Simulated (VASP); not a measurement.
Write the native input for VASP 6.6.1 that does the following.

| Quantity | Value |
| --- | --- |
| Task | single point |
| Functional | PBE |
| Potentials or basis | VASP PAW PBE potentials, release 64 (Ti_sv, Te, As) |
| Cutoff | 500 eV |
| k mesh | 4 × 4 × 4 |
| Occupations | gaussian, width 0.1 eV |
| Spin | no spin polarisation |
| Dipole correction | no |
| Further INCAR settings | ALGO = Normal; EDIFF = 1e-06; NBANDS = 24 |

The structure of TiTeAs3 lies in POSCAR:

```
TiTeAs3
1.0
    4.9386214458      0.0000000000      0.0000000000
    0.0000000000      4.9386214458      0.0000000000
    0.0000000000      0.0000000000      4.9386214458
Ti Te As
1 1 3
Direct
    0.0000000000      0.0000000000      0.0000000000
    0.5000000000      0.5000000000      0.5000000000
    0.5000000000      0.0000000000      0.0000000000
    0.0000000000      0.5000000000      0.0000000000
    0.0000000000      0.0000000000      0.5000000000
```

The cell was generated, and may not be a known phase.

These files were run (other wordings do the same):

INCAR

```
SYSTEM = TiTeAs3
PREC     = Accurate       ! precision mode
ENCUT    = 500            ! plane-wave cutoff, eV
EDIFF    = 1E-6           ! SCF threshold, eV
ISMEAR   = 0              ! smearing method
SIGMA    = 0.1            ! smearing width, eV
LREAL    = .False.        ! projectors in reciprocal space
LASPH    = .True.         ! aspherical terms in the spheres
NELM     = 120            ! most SCF steps
ALGO     = Normal         ! electronic algorithm
ISIF     = 2              ! what is computed and relaxed
LWAVE    = .False.        ! write WAVECAR
LCHARG   = .False.        ! write CHGCAR
GGA      = PE             ! functional
NBANDS   = 24             ! bands
GGA_COMPAT= .False.
```

KPOINTS

```
regular mesh
0
Gamma
  4 4 4
  0 0 0
```

Potentials or basis: VASP PAW PBE potentials, release 64 (Ti_sv, Te, As).

Command:

```bash
$ cat potpaw_PBE.64/Ti_sv/POTCAR potpaw_PBE.64/Te/POTCAR potpaw_PBE.64/As/POTCAR > POTCAR
$ mpirun -np 1 vasp_std > vasp.out
```

Results of the run:

The pressure is 0.3 GPa and the band gap on the k mesh is zero (an odd number of electrons rules out a gap without spin polarisation).

Caveat: spin-orbit coupling is left out, which moves the levels of the heavy elements; an odd number of electrons without spin polarisation forces a metal; a magnetic or distorted state may lie lower.

Run time: 19 s on 1 thread of Intel(R) Xeon(R) Processor (Emerald Rapids), on a shared host, peak memory 0.22 GiB.
